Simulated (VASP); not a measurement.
Set up this calculation in VASP 6.6.1, as the native input.

```
Task                   : single point
Functional             : PBE
Potentials or basis    : VASP PAW PBE potentials, release 64 (Cu_sv_GW, O_h)
Cutoff                 : 1340 eV
k mesh                 : 6 × 6 × 6
Occupations            : gaussian, width 0.1 eV
Spin                   : no spin polarisation
Dipole correction      : no
Further INCAR settings : ALGO = Normal; EDIFF = 1e-06; NBANDS = 42
```

The structure of Cu3O2 lies in POSCAR:

```
Cu3O2
1.0
    2.9630035000      1.7106909000      2.1957922000
   -2.9630035000      1.7106909000      2.1957922000
    0.0000000000     -3.4213818000      2.1957922000
Cu O
3 2
Direct
    0.5000000000      0.0000000000      0.0000000000
    0.0000000000      0.5000000000      0.0000000000
    0.0000000000      0.0000000000      0.5000000000
    0.2629700000      0.2629700000      0.2629700000
    0.7370300000      0.7370300000      0.7370300000
```

The input as run:

INCAR

```
PREC     = Accurate       # precision mode
ENCUT    = 1340           # plane-wave cutoff, eV
EDIFF    = 1E-6           # SCF threshold, eV
ISMEAR   = 0              # smearing method
SIGMA    = 0.1            # smearing width, eV
LREAL    = False          # projectors in reciprocal space
LASPH    = True           # aspherical terms in the spheres
NELM     = 120            # most SCF steps
ALGO     = Normal         # electronic algorithm
ISIF     = 2              # what is computed and relaxed
LWAVE    = False          # write WAVECAR
LCHARG   = False          # write CHGCAR
GGA      = PE             # functional
NBANDS   = 42             # bands
GGA_COMPAT= False
```

KPOINTS

```
Automatic mesh
0
Gamma
  6 6 6
```

Potentials or basis: VASP PAW PBE potentials, release 64 (Cu_sv_GW, O_h).

Launch:

```sh
$ cat potpaw_PBE.64/Cu_sv_GW/POTCAR potpaw_PBE.64/O_h/POTCAR > POTCAR
$ mpirun -np 1 vasp_std > vasp.out
```

It gave:

```yaml
Pressure: 0.0 GPa
Largest_force: 0.015 eV/Å
Band_gap_on_the_k_mesh: zero (an odd number of electrons rules out a gap without spin polarisation)
```

Wall time 5.9 min on 1 thread of AMD EPYC 9R45 96-Core Processor (Zen 5), on a shared host, peak memory 0.53 GiB.
